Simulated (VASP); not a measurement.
The system is SiB4.

```
Si B
1.0
     3.06893    0.00000    0.00000
    -1.53447    2.65777    0.00000
     0.00000    0.00000    5.80149
Si B
1 4
Direct
  0.00000 0.00000 0.00000
  0.00000 0.00000 0.35111
  0.00000 0.00000 0.64889
  0.33333 0.66667 0.50000
  0.66667 0.33333 0.50000
```

The cell was generated, and may not be a known phase.

| Quantity | Value |
| --- | --- |
| Program | VASP 6.6.1 |
| Task | relaxation of cell and atoms |
| Functional | PBE |
| Potentials or basis | VASP PAW PBE potentials, release 64 (Si, B) |
| Cutoff | 500 eV |
| k mesh | 6 × 6 × 4 |
| Occupations | gaussian, width 0.1 eV |
| Spin | no spin polarisation |

At the start: pressure -3.6 GPa; volume 9.46 Å³/atom.

Q: How do energy, volume and symmetry change on relaxing?

A: Over 7 steps the energy falls by 49.7 meV/atom and the volume is 9.19 Å³/atom (-2.9 %); space group P6/mmm (No. 191, to 0.1 Å) before and after.

The path:
| step | energy change (eV) | largest force (eV/Å) | pressure (GPa) | volume (Å³) |
| --- | --- | --- | --- | --- |
| 1 | 0.0000 | 2.1476 | -3.57 | 47.32 |
| 2 | -0.1942 | 1.0284 | 0.73 | 45.83 |
| 3 | -0.2454 | 0.2239 | -1.19 | 46.31 |
| 4 | -0.2457 | 0.1464 | -1.33 | 46.35 |
| 5 | -0.2457 | 0.1047 | -1.40 | 46.37 |
| 6 | -0.2484 | 0.0237 | 0.48 | 45.87 |
| 7 | -0.2485 | 0.0027 | 0.17 | 45.95 |

Final structure:
```
Si B
1.0
     2.99647    0.00000    0.00000
    -1.49824    2.59502    0.00000
     0.00000    0.00000    5.90924
Si B
1 4
Direct
  0.00000 0.00000 0.00000
  0.00000 0.00000 0.34010
  0.00000 0.00000 0.65990
  0.33333 0.66667 0.50000
  0.66667 0.33333 0.50000
```

Caveat: the k points lie up to 0.40 Å⁻¹ apart in the final cell, too coarse for converged energies and pressures of a metal.

The PBE cell relaxation behind this (5 atoms in its input) took 65 s of wall time on one MPI rank of Intel Xeon 8481C. Command: `mpirun -np 1 vasp_std > vasp.out`. The host was shared with other jobs, which can slow a run.
